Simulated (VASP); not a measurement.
Here is a VASP 6.6.1 calculation.

File INCAR:

```
SYSTEM = MgB2
  PREC = Accurate
  ENCUT = 520
  EDIFF = 1E-8
  ISMEAR = -1
  SIGMA = 0.05
  LREAL = .False.
  LASPH = .True.
  NELM = 120
  ALGO = Normal
  ISIF = 2
  LWAVE = .False.
  LCHARG = .False.
  LEFG = .True.
  NBANDS = 11
  GGA_COMPAT = .False.
```

KPOINTS

```
Automatic mesh
0
Gamma
  12 12 9
  0 0 0
```

Contents of POSCAR:

```
MgB2
1.0
    3.0541506984      0.0000000000      0.0000000000
   -1.5270753493      2.6449720919      0.0000000000
    0.0000000000      0.0000000000      3.5230000000
Mg B
1 2
Direct
    0.0000000000      0.0000000000      0.0000000000
    0.3333333333      0.6666666667      0.5000000000
    0.6666666667      0.3333333333      0.5000000000
```

Potentials or basis: VASP PAW LDA potentials, release 64 (Mg, B).

Command:

```bash
$ cat potpaw_LDA.64/Mg/POTCAR potpaw_LDA.64/B/POTCAR > POTCAR
$ mpirun -np 1 vasp_std > vasp.out
```

Question: Predict the band gap on the k mesh.

Answer: Zero (bands 4 and 5 overlap by 3.69 eV).

Question: What does it give for the pressure?

Answer: -4.9 GPa.

Stress tensor (GPa, compression positive):
```
-3.90  0.00  0.00
 0.00 -3.90  0.00
 0.00  0.00 -6.95
```

Caveat: the cell differs from its parent crystal (equal xx and yy strain of -1 %); the cell stands under tension; without QUAD_EFG the Cq values of the log hold for a quadrupole moment of 1 mb, not for the nuclei.

Time and hardware: the VASP run behind this (3 atoms in its input) needed 20 s (wall time) on one MPI rank of Intel Xeon 8481C. The host was shared, so the time is rough.
